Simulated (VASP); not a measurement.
A run of VASP 6.6.1 is set up as follows.

Contents of INCAR:

```
PREC = Accurate
ENCUT = 640
EDIFF = 1E-6
ISMEAR = -1
SIGMA = 0.05
LREAL = False
LASPH = True
NELM = 300
ALGO = Normal
ISIF = 2
LWAVE = False
LCHARG = True
ISPIN = 2
MAGMOM = 0 0 0 0 2 -1 0
LORBIT = 11
LMAXMIX = 4
LDIPOL = True
IDIPOL = 3
DIPOL = 0.5 0.5 0.500
GGA = PE
LVHAR = True
LVACPOTAV = True
NBANDS = 39
GGA_COMPAT = False
NELMDL = -8
AMIX = 0.1
BMIX = 1E-4
AMIX_MAG = 0.4
BMIX_MAG = 1E-4
KPAR = 4
```

Contents of KPOINTS:

```
Automatic mesh
0
Gamma
  11 11 1
```

The input POSCAR:

```
Co2PdO4
1.0
    2.8449990154      0.0000000000      0.0000000000
   -1.4224995077      2.4638414211      0.0000000000
    0.0000000000      0.0000000000     22.9095160000
O Co Pd
4 2 1
Direct
    0.0000000000      0.0000000000      0.3273748778
    0.6666666667      0.3333333333      0.4124712194
    0.6666666667      0.3333333333      0.5875287806
    0.3333333333      0.6666666667      0.6726251222
    0.3333333333      0.6666666667      0.3699230486
    0.0000000000      0.0000000000      0.6300769514
    0.6666666667      0.3333333333      0.5000000000
```

Potentials or basis: VASP PAW PBE potentials, release 64 (O, Co, Pd).

Run with:

```sh
$ cat potpaw_PBE.64/O/POTCAR potpaw_PBE.64/Co/POTCAR potpaw_PBE.64/Pd/POTCAR > POTCAR
$ mpirun -np 4 vasp_std > vasp.out
```

(1) Predict the net moment.

(2) Predict the largest force.

(3) What does it give for the band gap on the k mesh?

Results:

(1) 0.00 μB per cell.

(2) 1.385 eV/Å.

(3) zero (filled and empty bands overlap).

Caveat: semilocal functionals often make such compounds metallic where correlation or magnetic order opens a gap, which also shifts bond lengths.

The PBE single point behind this (7 atoms in its input) took 11 min (wall time) on 4 MPI ranks of AMD EPYC 7571. The host was shared, so the time is rough.
